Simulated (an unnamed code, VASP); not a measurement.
## One calculation of MoP, two programs

The input INCAR:

```
PREC = Accurate
ENCUT = 520
EDIFF = 1E-6
ISMEAR = 0
SIGMA = 0.1
LREAL = F
LASPH = T
NELM = 80
ALGO = Normal
ISIF = 2
LWAVE = F
LCHARG = T
LDIPOL = T
IDIPOL = 3
DIPOL = 0.5 0.5 0.347
GGA = PS
LELF = T
LVHAR = T
LVACPOTAV = T
NBANDS = 38
```

File KPOINTS:

```
regular mesh
0
Gamma
  12 12 1
```

File POSCAR:

```
MoP
1.0
    3.2062346808      0.0000000000      0.0000000000
   -1.6031173404      2.7766806841      0.0000000000
    0.0000000000      0.0000000000     33.3519125844
P Mo
3 3
Direct
    0.6572453123      0.3427546877      0.2280346775
    0.6570618832      0.3429381168      0.3244096826
    0.6607024875      0.3392975125      0.4203959720
   -0.0089894488      0.0089894488      0.2758409342
   -0.0103418874      0.0103418874      0.3718263482
   -0.0139520044      0.0139520044      0.4644089657
```

Input for the unnamed code:

```yaml
crystal:
  lattice:
    - [3.2062346808, 0.0, 0.0]
    - [-1.6031173404, 2.7766806841, 0.0]
    - [0.0, 0.0, 33.3519125844]
  atoms:
    - { symbol: P, position: [0.6572453123, 0.3427546877, 0.2280346775] }
    - { symbol: Mo, position: [-0.0089894488, 0.0089894488, 0.2758409342] }
    - { symbol: P, position: [0.6570618832, 0.3429381168, 0.3244096826] }
    - { symbol: Mo, position: [-0.0103418874, 0.0103418874, 0.3718263482] }
    - { symbol: P, position: [0.6607024875, 0.3392975125, 0.420395972] }
    - { symbol: Mo, position: [-0.0139520044, 0.0139520044, 0.4644089657] }
basis:
  ecutwfc: 420
kpoints:
  mp_grid: { grid: [12, 12, 1] }
hamiltonian:
  xc: pbesol
scf:
  occupations: { method: gaussian, width: 0.1 }
output:
  forces: true
  stress: true
  eigenvalues: true
  write_density: true
  write_potential: true
  elf: true
  volumetric_format: npy
efield:
  axis: 3
  dipole_correction: true
  ramp_width: 0.04
```

Alike in both runs: task single point; functional PBEsol; k mesh 12 × 12 × 1; occupations gaussian, width 0.1 eV; no spin polarisation.

|  | VASP | unnamed code |
| --- | --- | --- |
| version | VASP 6.6.1 | unnamed code |
| potentials or method | VASP PAW PBE potentials, release 64 (P, Mo_sv) | scalar-relativistic, plane waves, PAW |
| plane-wave cutoff (eV) | 520 | 420 |
| valence electrons in the cell | 57 | 57 |

VASP gave:

```
gap on the k mesh at the Fermi level (eV)  : none
rms of the force components (eV/Å)         : 0.350
work function, face that differs most (eV) : 4.28
```

**Question.** Which values does the unnamed code return?

**Answer.** gap on the k mesh at the Fermi level (eV): none; rms of the force components (eV/Å): 0.355; work function, face that differs most (eV): 4.29.

VASP's potentials were made for PBE, not for PBEsol. A gap of «none» marks a metal or a gap that the smearing closes. The functional is the same, so the differences come from potentials, cutoffs and numerics. The unnamed code's warnings: xc potential rough in thin density.

How long it took:

|  | unnamed code | VASP |
| --- | --- | --- |
| wall time | 12 s | not given |
| run on | 4 threads | 1 core |
| processor | Intel Xeon Platinum 8124M (Skylake/Cascade Lake) | Intel Xeon 6975P-C (Granite Rapids) |
| launch command | `dft run input.yaml --threads 4 --pin off --max-ram 10240MiB --backend cpu --events-out ev --progress --plain --runs-dir out` | `mpirun -np 1 vasp_std > vasp.out` |

Each time is that of a single run on a host shared with other jobs, which can slow it. A time includes anything else that the run computed. The unnamed code was a development build. These times show the scale of the cost.
